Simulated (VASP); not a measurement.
# H3WCl4 (I422) in VASP: single point with PBE

Aim: the single point of H3WCl4 with PBE.

Program: VASP 6.6.1. These are calculated values, not measurements. Logs are shortened: lines on timing, memory, paths and dates and some standing lists are left out, and cuts for length are marked.

### Step 1. The cell of the first run

The structure is tetragonal, space group I422 (No. 97). Conventional cell: a = 6.579 Å, b = 6.579 Å, c = 4.731 Å, α = 90.00°, β = 90.00°, γ = 90.00°. Within 2.5 Å of H (site symmetry 222) lie 4 Cl at 1.92 Å and 2 H at 2.37 Å. Within 3.1 Å of H (site symmetry 422) lie 2 W at 2.37 Å and 8 Cl at 2.73 Å. W (site symmetry 422) has 2 H at 2.37 Å and 8 Cl at 2.73 Å within 3.1 Å. Cl (site symmetry 2) has 2 H at 1.92 Å within 2.5 Å.

The cell was generated, and may not be a known phase.

### Step 2. Single point, PBE

Contents of INCAR:

```
PREC = Accurate
ENCUT = 500
EDIFF = 1E-6
ISMEAR = 0
SIGMA = 0.2
LREAL = False
LASPH = True
NELM = 120
ALGO = Normal
ISIF = 2
LWAVE = False
LCHARG = False
GGA = PE
NBANDS = 32
GGA_COMPAT = False
```

Contents of KPOINTS:

```
Automatic mesh
0
Gamma
  4 4 4
```

Contents of POSCAR:

```
H3WCl4
1.0
   -3.2893836297      3.2893836297      2.3654692023
    3.2893836297     -3.2893836297      2.3654692023
    3.2893836297      3.2893836297     -2.3654692023
H W Cl
3 1 4
Direct
    0.5000000000      0.0000000000      0.5000000000
    0.0000000000      0.5000000000      0.5000000000
    0.5000000000      0.5000000000      0.0000000000
    0.0000000000      0.0000000000      0.0000000000
    0.9127005137      0.4127005137      0.8254010273
    0.5872994863      0.0872994863      0.1745989727
    0.0872994863      0.9127005137      0.5000000000
    0.4127005137      0.5872994863      0.5000000000
```

Potentials or basis: VASP PAW PBE potentials, release 64 (H, W_sv, Cl).

The run is started by

```
> cat potpaw_PBE.64/H/POTCAR potpaw_PBE.64/W_sv/POTCAR potpaw_PBE.64/Cl/POTCAR > POTCAR
> mpirun -np 1 vasp_std > vasp.out
```

OUTCAR:

```text
PREC = Accurate
   ENCUT = 500
   EDIFF = 1E-6
   ISMEAR = 0
   LREAL = False
   LASPH = True
   NELM = 120
   ISIF = 2
   GGA = PE

 ion  position               nearest neighbor table
   1  0.500  0.000  0.500-
   2  0.000  0.500  0.500-
   3  0.500  0.500  0.000-
   4  0.000  0.000  0.000-   8 2.73   8 2.73   7 2.73   7 2.73   5 2.73   6 2.73   5 2.73   6 2.73

   5  0.913  0.413  0.825-   4 2.73   4 2.73
   6  0.587  0.087  0.175-   4 2.73   4 2.73
   7  0.087  0.913  0.500-   4 2.73   4 2.73
   8  0.413  0.587  0.500-   4 2.73   4 2.73

  LATTYP: Found a body centered tetragonal cell.
 ALAT       =     6.5787672594
 C/A-ratio  =     0.7191223246

  Lattice vectors:

 A1 = (  -3.2893836297,   3.2893836297,   2.3654692023)
 A2 = (   3.2893836297,  -3.2893836297,   2.3654692023)
 A3 = (   3.2893836297,   3.2893836297,  -2.3654692023)

Analysis of symmetry for initial positions (statically):
=====================================================================
 Subroutine PRICEL returns:
 Original cell was already a primitive cell.

 Routine SETGRP: Setting up the symmetry group for a
 body centered tetragonal supercell.

 Subroutine GETGRP returns: Found  8 space group operations
 (whereof  8 operations were pure point group operations)
 out of a pool of 16 trial point group operations.

The static configuration has the point symmetry D_4 .

Analysis of symmetry for dynamics (positions and initial velocities):
=====================================================================
 Subroutine PRICEL returns:
 Original cell was already a primitive cell.

 Routine SETGRP: Setting up the symmetry group for a
 body centered tetragonal supercell.

 Subroutine GETGRP returns: Found  8 space group operations
 (whereof  8 operations were pure point group operations)
 out of a pool of 16 trial point group operations.

The dynamic configuration has the point symmetry D_4 .

 Subroutine INISYM returns: Found  8 space group operations
 (whereof  8 operations are pure point group operations),
 and found     1 'primitive' translations

----------------------------------------------------------------------------------------

                                     Primitive cell

  volume of cell :     102.3779

  direct lattice vectors                    reciprocal lattice vectors
    -3.289383630  3.289383630  2.365469202     0.000000000  0.152004161  0.211374555
     3.289383630 -3.289383630  2.365469202     0.152004161  0.000000000  0.211374555
     3.289383630  3.289383630 -2.365469202     0.152004161  0.152004161  0.000000000

  length of vectors
     5.218767467  5.218767467  5.218767467     0.260354504  0.260354504  0.214966347

  position of ions in fractional coordinates (direct lattice)
     0.500000000  0.000000000  0.500000000
     0.000000000  0.500000000  0.500000000
     0.500000000  0.500000000  0.000000000
     0.000000000  0.000000000  0.000000000
     0.912700514  0.412700514  0.825401027
     0.587299486  0.087299486  0.174598973
     0.087299486  0.912700514  0.500000000
     0.412700514  0.587299486  0.500000000

  ion indices of the primitive-cell ions
   primitive index   ion index
                 1           1
                 2           2
                 3           3
                 4           4
                 5           5
                 6           6
                 7           7
                 8           8

----------------------------------------------------------------------------------------

 KPOINTS: Automatic mesh

Automatic generation of k-mesh.
 Grid dimensions read from file:
 generate k-points for:    4    4    4

 Generating k-lattice:

  Cartesian coordinates                     Fractional coordinates (reciprocal lattice)
     0.000000000  0.038001040  0.052843639     0.250000000  0.000000000 -0.000000000
     0.038001040  0.000000000  0.052843639     0.000000000  0.250000000 -0.000000000
     0.038001040  0.038001040  0.000000000     0.000000000  0.000000000  0.250000000

  Length of vectors
     0.065088626  0.065088626  0.053741587

  Shift w.r.t. Gamma in fractional coordinates (k-lattice)
     0.000000000  0.000000000  0.000000000

 Subroutine IBZKPT returns following result:
 ===========================================

 Found     13 irreducible k-points:

 Following reciprocal coordinates:
            Coordinates               Weight
  0.000000  0.000000  0.000000      1.000000
  0.250000 -0.000000  0.000000      8.000000
  0.500000 -0.000000  0.000000      4.000000
  0.250000  0.250000  0.000000      8.000000
  0.500000  0.250000  0.000000     16.000000
 -0.250000  0.250000  0.000000      4.000000
  0.500000  0.500000  0.000000      2.000000
  0.250000  0.250000  0.250000      2.000000
 -0.250000  0.250000  0.250000      4.000000
  0.500000  0.500000  0.250000      4.000000
 -0.250000  0.500000  0.250000      8.000000
 -0.250000 -0.250000  0.250000      2.000000
  0.500000  0.500000  0.500000      1.000000
   k-points           NKPTS =     13   k-points in BZ     NKDIM =     13   number of bands    NBANDS=     32
   number of dos      NEDOS =    301   number of ions     NIONS =      8
   total plane-waves  NPLWV =  64000
   dimension x,y,z NGX =    40 NGY =   40 NGZ =   40
   dimension x,y,z NGXF=    80 NGYF=   80 NGZF=   80
   ions per type =               3   1   4
   NGX,Y,Z   is equivalent  to a cutoff of  12.74, 12.74, 12.74 a.u.
   NGXF,Y,Z  is equivalent  to a cutoff of  25.48, 25.48, 25.48 a.u.
 SYSTEM =  unknown system
   PREC   = accura    normal or accurate (medium, high low for compatibility)
   ISTART =      0    job   : 0-new  1-cont  2-samecut
   ICHARG =      2    charge: 1-file 2-atom 10-const
   ISPIN  =      1    spin polarized calculation?
   LNONCOLLINEAR =      F non collinear calculations
   LSORBIT =      F    spin-orbit coupling
   LASPH  =      T    aspherical Exc in radial PAW
   ENCUT  =  500.0 eV  36.75 Ry    6.06 a.u.   9.52  9.52  9.52*2*pi/ulx,y,z
   NELM   =    120;   NELMIN=  2; NELMDL= -5     # of ELM steps
   EDIFF  = 0.1E-05   stopping-criterion for ELM
   LREAL  =      F    real-space projection
   EDIFFG = 0.1E-04   stopping-criterion for IOM
   NSW    =      0    number of steps for IOM
   IBRION =     -1    ionic relax: 0-MD 1-quasi-New 2-CG
   NFREE  =      0    steps in history (QN), initial steepest desc. (CG)
   ISIF   =      2    stress and relaxation
   ISYM   =      2    0-nonsym 1-usesym 2-fastsym
   POTIM  = 0.5000    time-step for ionic-motion
   TEBEG  =    0.0;   TEEND  =   0.0 temperature during run
   PSTRESS=    0.0 pullay stress
   NELECT =      45.0000    total number of electrons
   NUPDOWN=      -1.0000    fix difference up-down
   EMIN   =  10.00;   EMAX   =-10.00  energy-range for DOS
   EFERMI =   0.00;   METHOD = LEGACY
   ISMEAR =     0;   SIGMA  =   0.20  broadening in eV -4-tet -1-fermi 0-gaus
   EFERMI_NEDOS =   21; number of points for ismear=-14 and -15
   IALGO  =     38    algorithm
   IMIX   =      4    mixing-type and parameters
     AMIX     =   0.40;   BMIX     =  1.00
     AMIX_MAG =   1.60;   BMIX_MAG =  1.00
  volume/ion in A,a.u.               =      12.80        86.36
  Fermi-wavevector in a.u.,A,eV,Ry     =   1.244735  2.352208 21.080392  1.549365
  Thomas-Fermi vector in A             =   2.378988
   LORBIT       =      0    0 simple, 1 ext, 2 COOP (PROOUT), +10 PAW based schemes
   GGA     = PE    functional components
   LHFCALC =     F    Hartree Fock is set to
   AEXX    =    0.0000 exact exchange contribution
   IVDW    =     0    specifies the selected vdW correction
   LEPSILON=     F    determine dielectric tensor
   LRPA    =     F    only Hartree local field effects (RPA)
 non-spin polarized calculation
 Gauss-broadening in eV      SIGMA  =   0.20
  energy-cutoff  :      500.00
  volume of cell :      102.38
 maximum number of plane-waves:      2637
 NGX is ok and might be reduce to    40

 number of electron      44.9999995 magnetization

 Free energy of the ion-electron system (eV)
  ---------------------------------------------------
  ext. energy  EPLUGINS =         0.00000000
  ---------------------------------------------------
  free energy    TOTEN  =       -25.45876594 eV

  energy without entropy =      -25.35417845  energy(sigma->0) =      -25.40647220

 E-fermi :   6.4110     XC(G=0): -10.6420

 val. band max:        6.3977653110   @ k =   0.5000   0.2500   0.0000
 cond. band min:       6.4353253361   @ k =  -0.2500  -0.2500   0.2500
 fundamental gap:      0.0375600251
 Fermi energy:         6.4110146068

 k-point     1 :       0.0000    0.0000    0.0000
  band No.  band energies     occupation
      1     -68.7839      2.00000
      2     -32.9571      2.00000
      3     -32.9571      2.00000
      4     -32.8497      2.00000
      5     -12.2156      2.00000
      6     -10.3809      2.00000
[... 24 lines left out ...]
     31      12.6406      0.00000
     32      15.1293      0.00000

 k-point     2 :       0.2500   -0.0000    0.0000
  band No.  band energies     occupation
      1     -68.7839      2.00000
      2     -32.9576      2.00000
      3     -32.9573      2.00000
      4     -32.8507      2.00000
      5     -11.8426      2.00000
      6     -10.4560      2.00000
[... 24 lines left out ...]
     31      13.0209      0.00000
     32      14.0673      0.00000
[... 348 lines left out ...]
     31      13.5438      0.00000
     32      14.0499      0.00000

 k-point    13 :       0.5000    0.5000    0.5000
  band No.  band energies     occupation
      1     -68.7838      2.00000
      2     -32.9585      2.00000
      3     -32.9585      2.00000
      4     -32.8503      2.00000
      5     -10.9433      2.00000
      6     -10.7239      2.00000
[... 24 lines left out ...]
     31      13.6244      0.00000
     32      13.6244      0.00000

------------------------ aborting loop because EDIFF is reached ----------------------------------------

  FORCE on cell =-STRESS in cart. coord.  units (eV):
  Direction    XX          YY          ZZ          XY          YZ          ZX
  --------------------------------------------------------------------------------------
  -------------------------------------------------------------------------------------
  Total       -0.0736222     -0.0736222     -0.1177651      0.0000000     -0.0000000     -0.0000000
  in kB       -1.1521606     -1.1521606     -1.8429803      0.0000000     -0.0000000     -0.0000000
  external PRESSURE =      -1.3824338 kB  Pullay stress =       0.0000000 kB

 VOLUME and BASIS-vectors are now :
 -----------------------------------------------------------------------------
  energy-cutoff  :      500.00
  volume of cell :      102.38
      direct lattice vectors                 reciprocal lattice vectors
    -3.289383630  3.289383630  2.365469202     0.000000000  0.152004161  0.211374555
     3.289383630 -3.289383630  2.365469202     0.152004161  0.000000000  0.211374555
     3.289383630  3.289383630 -2.365469202     0.152004161  0.152004161  0.000000000

 POSITION                                       TOTAL-FORCE (eV/Angst)
 -----------------------------------------------------------------------------------
      0.00000      3.28938      0.00000         0.000000     -0.000000     -0.000000
      3.28938      0.00000      0.00000         0.000000     -0.000000     -0.000000
      0.00000      0.00000      2.36547         0.000000     -0.000000     -0.000000
      0.00000      0.00000      0.00000        -0.000000     -0.000000     -0.000000
      1.07037      4.35975      1.18273        -0.014571     -0.014571      0.000000
     -1.07037      2.21901      1.18273         0.014571      0.014571     -0.000000
      4.35975     -1.07037      1.18273        -0.014571      0.014571     -0.000000
      2.21901      1.07037      1.18273         0.014571     -0.014571      0.000000
 -----------------------------------------------------------------------------------
    total drift:                               -0.000000      0.000000      0.000000

  FREE ENERGIE OF THE ION-ELECTRON SYSTEM (eV)
  ---------------------------------------------------
  free  energy   TOTEN  =       -25.4587659401 eV

  energy  without entropy=      -25.3541784545  energy(sigma->0) =      -25.40647220
```

Run time: 60 s. Hardware: 1 thread of Intel Xeon 8481C, shared host; peak memory 0.26 GiB.

What came out:

```yaml
Free_energy: -25.4588 eV
Pressure: -0.1 GPa
Largest_force: 0.021 eV/Å
Band_gap_on_the_k_mesh: zero (an odd number of electrons rules out a gap without spin polarisation)
```

Forces on the atoms (eV/Å):
```
H    0.000  0.000  0.000
H    0.000  0.000  0.000
H    0.000  0.000  0.000
W    0.000  0.000  0.000
Cl  -0.015 -0.015  0.000
Cl   0.015  0.015  0.000
Cl  -0.015  0.015  0.000
Cl   0.015 -0.015  0.000
```

Caveat: the k points lie up to 0.41 Å⁻¹ apart, too coarse for converged energies and pressures of a metal; spin-orbit coupling is left out, which moves the levels of the heavy elements; an odd number of electrons without spin polarisation forces a metal; a magnetic or distorted state may lie lower.

The gap in the log of VASP goes by the Fermi energy; the results here count the filled bands.